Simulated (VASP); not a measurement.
# NaTiO2 (R-3m) in VASP: further runs

Runs on NaTiO2. Level: LDA. Tasks: single point.

Program: VASP 6.6.1. These are calculated values, not measurements. Logs are shortened: lines on timing, memory, paths and dates and some standing lists are left out, and cuts for length are marked.

**1. The cell of the first run**

It takes space group R-3m (No. 166, trigonal). Conventional cell: a = 2.701 Å, b = 2.701 Å, c = 14.517 Å, α = 90.00°, β = 90.00°, γ = 120.00°. Within 2.9 Å of Na (site symmetry -3m) lie 6 O at 2.10 Å and 6 Na at 2.70 Å and 6 Ti at 2.88 Å. Ti (site symmetry -3m) has 6 O at 1.86 Å within 2.5 Å. O (site symmetry 3m) has 3 Ti at 1.86 Å and 3 Na at 2.10 Å and 9 O at 2.55 to 2.70 Å within 2.8 Å.

**2. Single point, LDA (7.64 Å³/atom)**

Contents of INCAR:

```
SYSTEM = NaTiO2
PREC     = Accurate       ! precision mode
ENCUT    = 520            ! plane-wave cutoff, eV
EDIFF    = 1E-7           ! SCF threshold, eV
ISMEAR   = -1             ! smearing method
SIGMA    = 0.03           ! smearing width, eV
LREAL    = .FALSE.        ! projectors in reciprocal space
LASPH    = .TRUE.         ! aspherical terms in the spheres
NELM     = 60             ! most SCF steps
ALGO     = Normal         ! electronic algorithm
ISIF     = 2              ! what is computed and relaxed
LWAVE    = .FALSE.        ! write WAVECAR
LCHARG   = .FALSE.        ! write CHGCAR
GGA      = CA             ! functional
NBANDS   = 24             ! bands
```

Contents of KPOINTS:

```
Automatic mesh
0
G
  10 10 10
  0 0 0
```

Contents of POSCAR:

```
NaTiO2
1.0
    1.3503292150      0.7796129358      4.8390616170
   -1.3503292150      0.7796129358      4.8390616170
    0.0000000000     -1.5592258716      4.8390616170
Na Ti O
1 1 2
Direct
    0.0000000000      0.0000000000      0.0000000000
    0.5000000000      0.5000000000      0.5000000000
    0.7638036100      0.7638036100      0.7638036100
    0.2361963900      0.2361963900      0.2361963900
```

Potentials or basis: VASP PAW LDA potentials, release 64 (Na_pv, Ti_sv, O).

The run is started by

```
cat potpaw_LDA.64/Na_pv/POTCAR potpaw_LDA.64/Ti_sv/POTCAR potpaw_LDA.64/O/POTCAR > POTCAR
mpirun -np 1 vasp_std > vasp.out
```

OUTCAR:

```text
SYSTEM = NaTiO2
   PREC = Accurate
   ENCUT = 520
   EDIFF = 1E-7
   ISMEAR = -1
   LREAL = .FALSE.
   LASPH = .TRUE.
   NELM = 60
   ISIF = 2
   GGA = CA

 ion  position               nearest neighbor table
   1  0.000  0.000  0.000-   3 2.10   3 2.10   4 2.10   4 2.10   3 2.10   4 2.10
   2  0.500  0.500  0.500-   4 1.86   4 1.86   3 1.86   3 1.86   4 1.86   3 1.86
   3  0.764  0.764  0.764-   2 1.86   2 1.86   2 1.86   1 2.10   1 2.10   1 2.10
   4  0.236  0.236  0.236-   2 1.86   2 1.86   2 1.86   1 2.10   1 2.10   1 2.10

  LATTYP: Found a trigonal (rhomboedric) cell.
 ALAT       =     5.0840635963
 COS(alpha) =     0.8589128780

  Lattice vectors:

 A1 = (   1.3503292150,   0.7796129358,   4.8390616170)
 A2 = (  -1.3503292150,   0.7796129358,   4.8390616170)
 A3 = (   0.0000000000,  -1.5592258716,   4.8390616170)

Analysis of symmetry for initial positions (statically):
=====================================================================
 Subroutine PRICEL returns:
 Original cell was already a primitive cell.

 Routine SETGRP: Setting up the symmetry group for a
 trigonal (rhombohedral) supercell.

 Subroutine GETGRP returns: Found 12 space group operations
 (whereof 12 operations were pure point group operations)
 out of a pool of 12 trial point group operations.

The static configuration has the point symmetry D_3d.

Analysis of symmetry for dynamics (positions and initial velocities):
=====================================================================
 Subroutine PRICEL returns:
 Original cell was already a primitive cell.

 Routine SETGRP: Setting up the symmetry group for a
 trigonal (rhombohedral) supercell.

 Subroutine GETGRP returns: Found 12 space group operations
 (whereof 12 operations were pure point group operations)
 out of a pool of 12 trial point group operations.

The dynamic configuration has the point symmetry D_3d.

 Subroutine INISYM returns: Found 12 space group operations
 (whereof 12 operations are pure point group operations),
 and found     1 'primitive' translations

----------------------------------------------------------------------------------------

                                     Primitive cell

  volume of cell :      30.5655

  direct lattice vectors                    reciprocal lattice vectors
[... 82 lines left out ...]
   PREC   = accura    normal or accurate (medium, high low for compatibility)
   ISTART =      0    job   : 0-new  1-cont  2-samecut
   ICHARG =      2    charge: 1-file 2-atom 10-const
   ISPIN  =      1    spin polarized calculation?
   LNONCOLLINEAR =      F non collinear calculations
   LSORBIT =      F    spin-orbit coupling
   LASPH  =      T    aspherical Exc in radial PAW
   ENCUT  =  520.0 eV  38.22 Ry    6.18 a.u.   9.45  9.45  9.45*2*pi/ulx,y,z
   NELM   =     60;   NELMIN=  2; NELMDL= -5     # of ELM steps
   EDIFF  = 0.1E-06   stopping-criterion for ELM
   LREAL  =      F    real-space projection
   EDIFFG = 0.1E-05   stopping-criterion for IOM
   NSW    =      0    number of steps for IOM
   IBRION =     -1    ionic relax: 0-MD 1-quasi-New 2-CG
   NFREE  =      0    steps in history (QN), initial steepest desc. (CG)
   ISIF   =      2    stress and relaxation
   ISYM   =      2    0-nonsym 1-usesym 2-fastsym
   POTIM  = 0.5000    time-step for ionic-motion
   TEBEG  =    0.0;   TEEND  =   0.0 temperature during run
   PSTRESS=    0.0 pullay stress
   NELECT =      31.0000    total number of electrons
   NUPDOWN=      -1.0000    fix difference up-down
   EMIN   =  10.00;   EMAX   =-10.00  energy-range for DOS
   EFERMI =   0.00;   METHOD = LEGACY
   ISMEAR =    -1;   SIGMA  =   0.03  broadening in eV -4-tet -1-fermi 0-gaus
   EFERMI_NEDOS =   21; number of points for ismear=-14 and -15
   IALGO  =     38    algorithm
   IMIX   =      4    mixing-type and parameters
     AMIX     =   0.40;   BMIX     =  1.00
     AMIX_MAG =   1.60;   BMIX_MAG =  1.00
  volume/ion in A,a.u.               =       7.64        51.57
  Fermi-wavevector in a.u.,A,eV,Ry     =   1.644820  3.108259 36.809646  2.705433
  Thomas-Fermi vector in A             =   2.734721
   LORBIT       =      0    0 simple, 1 ext, 2 COOP (PROOUT), +10 PAW based schemes
   GGA     = CA    functional components
   LHFCALC =     F    Hartree Fock is set to
   AEXX    =    0.0000 exact exchange contribution
   IVDW    =     0    specifies the selected vdW correction
   LEPSILON=     F    determine dielectric tensor
   LRPA    =     F    only Hartree local field effects (RPA)
 non-spin polarized calculation
  energy-cutoff  :      520.00
  volume of cell :       30.57
 maximum number of plane-waves:       836
 NGX is ok and might be reduce to    40

 number of electron      31.0000006 magnetization

 Free energy of the ion-electron system (eV)
  ---------------------------------------------------
  ext. energy  EPLUGINS =         0.00000000
  ---------------------------------------------------
  free energy    TOTEN  =       -29.65155027 eV

  energy without entropy =      -29.64751718  energy(sigma->0) =      -29.64953372

 E-fermi :  11.1920     XC(G=0): -13.5906

 val. band max:       11.1849677095   @ k =   0.5000   0.4000   0.2000
 cond. band min:      11.2005266273   @ k =   0.4000   0.2000   0.1000
 fundamental gap:      0.0155589179
 Fermi energy:        11.1919948291

 k-point     1 :       0.0000    0.0000    0.0000
  band No.  band energies     occupation
      1     -46.2840      2.00000
      2     -23.3402      2.00000
      3     -22.4707      2.00000
      4     -22.4707      2.00000
      5     -14.0240      2.00000
      6     -13.4122      2.00000
[... 637 lines left out ...]
     23      22.6886      0.00000
     24      24.2580      0.00000

 [... further k-points ...]
[... 5 lines left out ...]
  --------------------------------------------------------------------------------------
  -------------------------------------------------------------------------------------
  Total       17.4686833     17.4686833     18.2353886      0.0000000      0.0000000      0.0000000
  in kB      915.6714016    915.6714017    955.8604702      0.0000000      0.0000000      0.0000000
  external PRESSURE =     929.0677578 kB  Pullay stress =       0.0000000 kB

 VOLUME and BASIS-vectors are now :
 -----------------------------------------------------------------------------
  energy-cutoff  :      520.00
  volume of cell :       30.57
      direct lattice vectors                 reciprocal lattice vectors
     1.350329215  0.779612936  4.839061617     0.370280073  0.213781300  0.068883879
    -1.350329215  0.779612936  4.839061617    -0.370280073  0.213781300  0.068883879
     0.000000000 -1.559225872  4.839061617     0.000000000 -0.427562599  0.068883879

 POSITION                                       TOTAL-FORCE (eV/Angst)
 -----------------------------------------------------------------------------------
      0.00000      0.00000      0.00000         0.000000      0.000000      0.000000
      0.00000      0.00000      7.25859        -0.000000      0.000000      0.000000
      0.00000      0.00000     11.08828         0.000000     -0.000000     -4.583358
      0.00000      0.00000      3.42891         0.000000      0.000000      4.583358
 -----------------------------------------------------------------------------------
    total drift:                               -0.000000      0.000000      0.000000

  FREE ENERGIE OF THE ION-ELECTRON SYSTEM (eV)
  ---------------------------------------------------
  free  energy   TOTEN  =       -29.6515502657 eV

  energy  without entropy=      -29.6475171820  energy(sigma->0) =      -29.64953372
```

stdout:

```text
POSCAR found type information on POSCAR NaTiO
 POSCAR found :  3 types and       4 ions
 scaLAPACK will be used
 LDA part: xc-table for (Slater(with rela. corr.)+CA(PZ))
 , standard interpolation
 POSCAR, INCAR and KPOINTS ok, starting setup
 FFT: planning ... GRIDC
 FFT: planning ... GRID_SOFT
 FFT: planning ... GRID
 WAVECAR not read
 entering main loop
```

It took 2.5 min on 1 thread of Intel Xeon 6975P-C (Granite Rapids), shared host; peak memory 0.26 GiB.

Results:

```yaml
Free_energy: -29.6516 eV
Pressure: 92.9 GPa
Largest_force: 4.583 eV/Å
Band_gap_on_the_k_mesh: zero (an odd number of electrons rules out a gap without spin polarisation)
```

Forces on the atoms (eV/Å):
```
Na   0.000  0.000  0.000
Ti   0.000  0.000  0.000
O    0.000  0.000 -4.583
O    0.000  0.000  4.583
```

Levels at points of the mesh, in eV from the Fermi level:
| k point | band 14 | band 15 | band 16 | band 17 | band 18 | band 19 |
| --- | --- | --- | --- | --- | --- | --- |
| (0.00, 0.00, 0.00) | -4.53 | -4.53 | 0.23 | 0.23 | 1.27 | 4.27 |
| (0.50, 0.00, 0.00) | -6.11 | -5.42 | -0.69 | 2.39 | 2.54 | 5.28 |
| (0.50, 0.50, 0.00) | -5.70 | -5.37 | -1.30 | 2.38 | 2.57 | 5.30 |
| (0.50, 0.50, 0.50) | -4.67 | -4.67 | 0.27 | 0.27 | 1.56 | 4.79 |

Caveat: the cell stands under pressure; an odd number of electrons without spin polarisation forces a metal; a magnetic or distorted state may lie lower; semilocal functionals often make such compounds metallic where correlation or magnetic order opens a gap, which also shifts bond lengths.

(Continued in part 2 of 2.)

The gap in the log of VASP goes by the Fermi energy; the results here count the filled bands.